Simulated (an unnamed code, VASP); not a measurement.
## Two plane-wave programs on GdN

```
Gd N
1.0
     0.00000    2.48658   -2.48658
     0.00000    2.48658    2.48658
     4.97316    0.00000    0.00000
Gd N
2 2
Direct
  0.00000 0.00000 0.00000
  0.50000 0.50000 0.50000
  0.00000 0.00000 0.50000
  0.50000 0.50000 0.00000
```

Alike in both runs: task single point; functional r2SCAN; k mesh 8 × 8 × 6; occupations gaussian, width 0.05 eV; collinear spin.

|  | VASP | unnamed code |
| --- | --- | --- |
| version | VASP 6.6.1 | unnamed code |
| potentials or method | VASP PAW PBE potentials, release 64 (Gd, N) | scalar-relativistic, plane waves, PAW |
| plane-wave cutoff (eV) | 520 | 500 |
| valence electrons in the cell | 46 | 46 |

VASP gave:

- gap on the k mesh at the Fermi level (eV): none
- pressure (GPa): 0.0
- net moment per atom (μB): 3.50
- size of the moment on the site where the two differ most (μB): 6.79

Task: Which values does the unnamed code return?

Result: gap on the k mesh at the Fermi level (eV): none; pressure (GPa): 0.0; net moment per atom (μB): 3.50; size of the moment on the site where the two differ most (μB): 6.93.

VASP's potentials were made for PBE, not for r2SCAN. Site moments also hang on the region over which each program counts them. A gap of «none» marks a metal or a gap that the smearing closes. With one functional, cell and mesh, what is left measures potentials, basis and numerics. The unnamed code's warnings: stability check not made.

Spin-orbit coupling is off throughout.

Run times:

- unnamed code: 46 s of wall time on 2 threads of an Intel Xeon at 2.7 GHz, started by `dft run input.yaml --threads 2 --pin off --max-ram 5120MiB --backend cpu --events-out ev --progress --plain --runs-dir out`.

Each time is that of a single run on a shared host, so it is rough. A run may also have computed things that aren't shown. The unnamed code was a development build. These times show the scale of the cost.
